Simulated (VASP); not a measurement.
Runs of VASP 6.6.1 on Sb. The structure is that of space group Fm-3m (No. 225), or close to it. The cells are those of the table. This isn't the form of Sb at room conditions, which is rhombohedral.

```csv
task,cell,k mesh,gap on the mesh (eV),pressure (GPa)
single point,"a = 3.120 Å, angles 60.0°, 1 atom",15 × 15 × 15,none,21.3
single point,"a = 3.333 Å, angles 60.0°, 1 atom",14 × 14 × 14,none,(a)
relaxation of cell and atoms,"relaxed to 21 GPa from a = 3.123 Å, angles 60.0°, 1 atom",15 × 15 × 15,none,21.0
relaxation of cell and atoms,"relaxed to 21 GPa from a = 3.120 Å, angles 60.0°, 1 atom",15 × 15 × 15,none,21.0
single point,"a = 3.123 Å, angles 60.0°, 1 atom",15 × 15 × 15,none,20.9
```

Alike in all rows: level PBEsol; potentials or basis VASP PAW PBE potentials, release 64 (Sb); no spin polarisation; cutoff (eV) 500; smearing fermi-dirac 0.08 eV.

Problem. Estimate the missing entries.

Solution. (a) 0.0.

Caveats: the PAW data sets were made with another functional, which shifts forces and pressure a little; spin-orbit coupling is left out, which moves the levels of the heavy elements; an odd number of electrons without spin polarisation forces a metal; a magnetic or distorted state may lie lower; the cell stands under pressure (at least some runs); the cell is relaxed towards a set pressure, so the run minimises the enthalpy, not the energy (at least some runs).

A k mesh can miss the band edges, and the runs leave out spin-orbit coupling on Sb.

A gap of «none» marks levels without a gap at the run's occupations.

Wall times: PBEsol single point (3 runs), 9.5 to 10 s each; PBEsol cell relaxation (2 runs), 14 to 18 s each. They ran on one MPI rank of Intel Xeon (Emerald Rapids) or Intel Xeon 8481C. Launch command: `mpirun -np 1 vasp_std > vasp.out`. This isn't a like-for-like benchmark. The hosts were shared, so the times are rough.
